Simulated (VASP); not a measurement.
# CO2 (I-42d) in VASP: a series of runs

Runs on CO2. Level: PBEsol. Tasks: single point, relaxation of cell and atoms.

Everything below comes from runs of VASP 6.6.1. Logs are shortened: lines on timing, memory, paths and dates and some standing lists are left out, and cuts for length are marked.

### 1 The cell of the first run

Symmetry: I-42d, No. 122, tetragonal system. Conventional cell: a = 3.918 Å, b = 3.918 Å, c = 5.935 Å, α = 90.00°, β = 90.00°, γ = 90.00°. Within 1.9 Å of C (site symmetry -4) lie 4 O at 1.39 Å. O (site symmetry 2) has 2 C at 1.39 Å within 1.9 Å.

### 2 Single point, PBEsol

Input file INCAR:

```
SYSTEM = CO2
PREC = Accurate
ENCUT = 520
EDIFF = 1E-6
ISMEAR = 0
SIGMA = 0.01
LREAL = .FALSE.
LASPH = .TRUE.
NELM = 100
ALGO = Normal
ISIF = 2
LWAVE = .FALSE.
LCHARG = .FALSE.
GGA = PS
NBANDS = 25
```

Input file KPOINTS:

```
regular mesh
0
G
  6 6 6
  0 0 0
```

Input file POSCAR:

```
CO2
1.0
   -1.9590777082      1.9590777082      2.9676792105
    1.9590777082     -1.9590777082      2.9676792105
    1.9590777082      1.9590777082     -2.9676792105
C O
2 4
Direct
    0.7500000000      0.2500000000      0.5000000000
    0.0000000000      0.0000000000      0.0000000000
    0.7077078114      0.1250000000      0.0827078114
    0.0422921886      0.6250000000      0.9172921886
    0.3750000000      0.2922921886      0.4172921886
    0.8750000000      0.9577078114      0.5827078114
```

Potentials or basis: VASP PAW PBE potentials, release 64 (C, O).

The run is started by

```console
$ cat potpaw_PBE.64/C/POTCAR potpaw_PBE.64/O/POTCAR > POTCAR
$ mpirun -np 1 vasp_std > vasp.out
```

OUTCAR:

```text
SYSTEM = CO2
   PREC = Accurate
   ENCUT = 520
   EDIFF = 1E-6
   ISMEAR = 0
   LREAL = .FALSE.
   LASPH = .TRUE.
   NELM = 100
   ISIF = 2
   GGA = PS

 ion  position               nearest neighbor table
   1  0.750  0.250  0.500-   4 1.39   3 1.39   5 1.39   6 1.39
   2  0.000  0.000  0.000-   5 1.39   4 1.39   3 1.39   6 1.39
   3  0.708  0.125  0.083-   1 1.39   2 1.39
   4  0.042  0.625  0.917-   1 1.39   2 1.39
   5  0.375  0.292  0.417-   2 1.39   1 1.39
   6  0.875  0.958  0.583-   1 1.39   2 1.39

  LATTYP: Found a body centered tetragonal cell.
 ALAT       =     3.9181554164
 C/A-ratio  =     1.5148348624

  Lattice vectors:

 A1 = (  -1.9590777082,   1.9590777082,   2.9676792105)
 A2 = (   1.9590777082,  -1.9590777082,   2.9676792105)
 A3 = (   1.9590777082,   1.9590777082,  -2.9676792105)

Analysis of symmetry for initial positions (statically):
=====================================================================
 Subroutine PRICEL returns:
 Original cell was already a primitive cell.

 Routine SETGRP: Setting up the symmetry group for a
 body centered tetragonal supercell.

 Subroutine GETGRP returns: Found  8 space group operations
 (whereof  4 operations were pure point group operations)
 out of a pool of 16 trial point group operations.

The static configuration has the point symmetry S_4 .
 The point group associated with its full space group is D_2d.

Analysis of symmetry for dynamics (positions and initial velocities):
=====================================================================
 Subroutine PRICEL returns:
 Original cell was already a primitive cell.

 Routine SETGRP: Setting up the symmetry group for a
 body centered tetragonal supercell.

 Subroutine GETGRP returns: Found  8 space group operations
 (whereof  4 operations were pure point group operations)
 out of a pool of 16 trial point group operations.

The dynamic configuration has the point symmetry S_4 .
 The point group associated with its full space group is D_2d.

 Subroutine INISYM returns: Found  8 space group operations
 (whereof  4 operations are pure point group operations),
 and found     1 'primitive' translations

----------------------------------------------------------------------------------------

                                     Primitive cell

  volume of cell :      45.5596

  direct lattice vectors                    reciprocal lattice vectors
    -1.959077708  1.959077708  2.967679211     0.000000000  0.255222137  0.168481822
     1.959077708 -1.959077708  2.967679211     0.255222137  0.000000000  0.168481822
     1.959077708  1.959077708 -2.967679211     0.255222137  0.255222137  0.000000000

  length of vectors
     4.059937294  4.059937294  4.059937294     0.305817697  0.305817697  0.360938608

  position of ions in fractional coordinates (direct lattice)
     0.750000000  0.250000000  0.500000000
     0.000000000  0.000000000  0.000000000
     0.707707811  0.125000000  0.082707811
     0.042292189  0.625000000  0.917292189
     0.375000000  0.292292189  0.417292189
     0.875000000  0.957707811  0.582707811

  ion indices of the primitive-cell ions
   primitive index   ion index
                 1           1
                 2           2
                 3           3
                 4           4
                 5           5
                 6           6

----------------------------------------------------------------------------------------

 KPOINTS: regular mesh

Automatic generation of k-mesh.
 Grid dimensions read from file:
 generate k-points for:    6    6    6

 Generating k-lattice:

  Cartesian coordinates                     Fractional coordinates (reciprocal lattice)
     0.000000000  0.042537023  0.028080304     0.166666667  0.000000000  0.000000000
     0.042537023  0.000000000  0.028080304     0.000000000  0.166666667  0.000000000
     0.042537023  0.042537023  0.000000000     0.000000000  0.000000000  0.166666667

  Length of vectors
     0.050969616  0.050969616  0.060156435

  Shift w.r.t. Gamma in fractional coordinates (k-lattice)
     0.000000000  0.000000000  0.000000000

 Subroutine IBZKPT returns following result:
 ===========================================

 Found     30 irreducible k-points:

 Following reciprocal coordinates:
            Coordinates               Weight
  0.000000  0.000000  0.000000      1.000000
  0.166667  0.000000  0.000000      8.000000
  0.333333 -0.000000  0.000000      8.000000
  0.500000 -0.000000  0.000000      4.000000
  0.166667  0.166667  0.000000      8.000000
  0.333333  0.166667  0.000000     16.000000
[... 16 lines left out ...]
 -0.333333 -0.333333  0.166667      8.000000
 -0.166667 -0.333333  0.166667      8.000000
 [... further k-points ...]
   k-points           NKPTS =     30   k-points in BZ     NKDIM =     30   number of bands    NBANDS=     25
   number of dos      NEDOS =    301   number of ions     NIONS =      6
   total plane-waves  NPLWV =  27000
   dimension x,y,z NGX =    30 NGY =   30 NGZ =   30
   dimension x,y,z NGXF=    60 NGYF=   60 NGZF=   60
   ions per type =               2   4
   NGX,Y,Z   is equivalent  to a cutoff of  12.28, 12.28, 12.28 a.u.
   NGXF,Y,Z  is equivalent  to a cutoff of  24.57, 24.57, 24.57 a.u.
 SYSTEM =  CO2
   PREC   = accura    normal or accurate (medium, high low for compatibility)
   ISTART =      0    job   : 0-new  1-cont  2-samecut
   ICHARG =      2    charge: 1-file 2-atom 10-const
   ISPIN  =      1    spin polarized calculation?
   LNONCOLLINEAR =      F non collinear calculations
   LSORBIT =      F    spin-orbit coupling
   LASPH  =      T    aspherical Exc in radial PAW
   ENCUT  =  520.0 eV  38.22 Ry    6.18 a.u.   7.55  7.55  7.55*2*pi/ulx,y,z
   NELM   =    100;   NELMIN=  2; NELMDL= -5     # of ELM steps
   EDIFF  = 0.1E-05   stopping-criterion for ELM
   LREAL  =      F    real-space projection
   EDIFFG = 0.1E-04   stopping-criterion for IOM
   NSW    =      0    number of steps for IOM
   IBRION =     -1    ionic relax: 0-MD 1-quasi-New 2-CG
   NFREE  =      0    steps in history (QN), initial steepest desc. (CG)
   ISIF   =      2    stress and relaxation
   ISYM   =      2    0-nonsym 1-usesym 2-fastsym
   POTIM  = 0.5000    time-step for ionic-motion
   TEBEG  =    0.0;   TEEND  =   0.0 temperature during run
   PSTRESS=    0.0 pullay stress
   NELECT =      32.0000    total number of electrons
   NUPDOWN=      -1.0000    fix difference up-down
   EMIN   =  10.00;   EMAX   =-10.00  energy-range for DOS
   EFERMI =   0.00;   METHOD = LEGACY
   ISMEAR =     0;   SIGMA  =   0.01  broadening in eV -4-tet -1-fermi 0-gaus
   EFERMI_NEDOS =   21; number of points for ismear=-14 and -15
   IALGO  =     38    algorithm
   IMIX   =      4    mixing-type and parameters
     AMIX     =   0.40;   BMIX     =  1.00
     AMIX_MAG =   1.60;   BMIX_MAG =  1.00
  volume/ion in A,a.u.               =       7.59        51.24
  Fermi-wavevector in a.u.,A,eV,Ry     =   1.455229  2.749984 28.812949  2.117692
  Thomas-Fermi vector in A             =   2.572288
   LORBIT       =      0    0 simple, 1 ext, 2 COOP (PROOUT), +10 PAW based schemes
   GGA     = PS    functional components
   LHFCALC =     F    Hartree Fock is set to
   AEXX    =    0.0000 exact exchange contribution
   IVDW    =     0    specifies the selected vdW correction
   LEPSILON=     F    determine dielectric tensor
   LRPA    =     F    only Hartree local field effects (RPA)
 non-spin polarized calculation
 Gauss-broadening in eV      SIGMA  =   0.01
  energy-cutoff  :      520.00
  volume of cell :       45.56
 maximum number of plane-waves:      1236
   NGX = 15   NGY = 15   NGZ = 15

 number of electron      31.9999977 magnetization

 Free energy of the ion-electron system (eV)
  ---------------------------------------------------
  ext. energy  EPLUGINS =         0.00000000
  ---------------------------------------------------
  free energy    TOTEN  =       -46.10740359 eV

  energy without entropy =      -46.10740359  energy(sigma->0) =      -46.10740359

 E-fermi :   2.4721     XC(G=0): -11.5170

 val. band max:        2.4166628080   @ k =   0.5000  -0.0000   0.0000
 cond. band min:       9.9922810356   @ k =   0.0000   0.0000   0.0000
 fundamental gap:      7.5756182276
 Fermi energy:         2.4720845150

 k-point     1 :       0.0000    0.0000    0.0000
  band No.  band energies     occupation
      1     -21.8254      2.00000
      2     -16.5825      2.00000
      3     -16.5825      2.00000
      4     -15.8726      2.00000
      5     -12.2763      2.00000
      6      -7.4558      2.00000
[... 17 lines left out ...]
     24      17.6090      0.00000
     25      17.6090      0.00000

 k-point     2 :       0.1667    0.0000    0.0000
  band No.  band energies     occupation
      1     -21.6421      2.00000
      2     -17.0216      2.00000
      3     -16.6296      2.00000
      4     -16.0806      2.00000
      5     -11.7311      2.00000
      6      -7.4289      2.00000
[... 17 lines left out ...]
     24      17.4710      0.00000
     25      17.7969      0.00000

 k-point     3 :       0.3333   -0.0000    0.0000
  band No.  band energies     occupation
      1     -21.1638      2.00000
      2     -18.0461      2.00000
      3     -16.7023      2.00000
      4     -16.2551      2.00000
      5     -10.8806      2.00000
      6      -7.3794      2.00000
[... 552 lines left out ...]
 k-point    23 :      -0.3333   -0.3333    0.1667
  band No.  band energies     occupation
      1     -20.7144      2.00000
      2     -18.5997      2.00000
      3     -16.8412      2.00000
      4     -16.6584      2.00000
      5      -9.7466      2.00000
      6      -7.4498      2.00000
[... 17 lines left out ...]
     24      16.9087      0.00000
     25      17.0067      0.00000

 k-point    24 :      -0.1667   -0.3333    0.1667
  band No.  band energies     occupation
      1     -21.1843      2.00000
      2     -17.8383      2.00000
      3     -16.7328      2.00000
      4     -16.5833      2.00000
      5     -10.4989      2.00000
      6      -7.1379      2.00000
[... 17 lines left out ...]
     24      16.9993      0.00000
     25      17.2251      0.00000

 [... further k-points ...]

------------------------ aborting loop because EDIFF is reached ----------------------------------------

  FORCE on cell =-STRESS in cart. coord.  units (eV):
  Direction    XX          YY          ZZ          XY          YZ          ZX
  --------------------------------------------------------------------------------------
  -------------------------------------------------------------------------------------
  Total        0.5257465      0.5257465      0.4461077      0.0000000      0.0000000      0.0000000
  in kB       18.4887153     18.4887153     15.6880890      0.0000000      0.0000000      0.0000000
  external PRESSURE =      17.5551732 kB  Pullay stress =       0.0000000 kB

 VOLUME and BASIS-vectors are now :
 -----------------------------------------------------------------------------
  energy-cutoff  :      520.00
  volume of cell :       45.56
      direct lattice vectors                 reciprocal lattice vectors
    -1.959077708  1.959077708  2.967679211     0.000000000  0.255222137  0.168481822
     1.959077708 -1.959077708  2.967679211     0.255222137  0.000000000  0.168481822
     1.959077708  1.959077708 -2.967679211     0.255222137  0.255222137  0.000000000

 POSITION                                       TOTAL-FORCE (eV/Angst)
 -----------------------------------------------------------------------------------
     -0.00000      1.95908      1.48384        -0.000000     -0.000000      0.000000
      0.00000      0.00000      0.00000        -0.000000     -0.000000     -0.000000
     -0.97954      1.30360      2.22576        -0.000000     -0.096406     -0.000000
      2.93862      0.65548     -0.74192        -0.000000      0.096406      0.000000
      0.65548      0.97954      0.74192         0.096406      0.000000      0.000000
      1.30360      0.97954      3.70960        -0.096406     -0.000000     -0.000000
 -----------------------------------------------------------------------------------
    total drift:                                0.000002      0.000002      0.000003

  FREE ENERGIE OF THE ION-ELECTRON SYSTEM (eV)
  ---------------------------------------------------
  free  energy   TOTEN  =       -46.1074035917 eV

  energy  without entropy=      -46.1074035917  energy(sigma->0) =      -46.10740359
```

Wall time 40 s (1 thread of Intel Xeon 8481C, shared host); peak memory 0.17 GiB.

What came out:

```
Free energy            : -46.1074 eV
Pressure               : 1.8 GPa
Largest force          : 0.096 eV/Å
Band gap on the k mesh : 7.58 eV (least direct gap 8.02 eV)
```

Forces in eV/Å, atoms in the order of the input:
```
C    0.000  0.000  0.000
C    0.000  0.000  0.000
O    0.000 -0.096  0.000
O    0.000  0.096  0.000
O    0.096  0.000  0.000
O   -0.096  0.000  0.000
```

Caveat: the PAW data sets were made with another functional, which shifts forces and pressure a little. A k mesh can miss the band edges.

(Continued in part 2 of 2.)
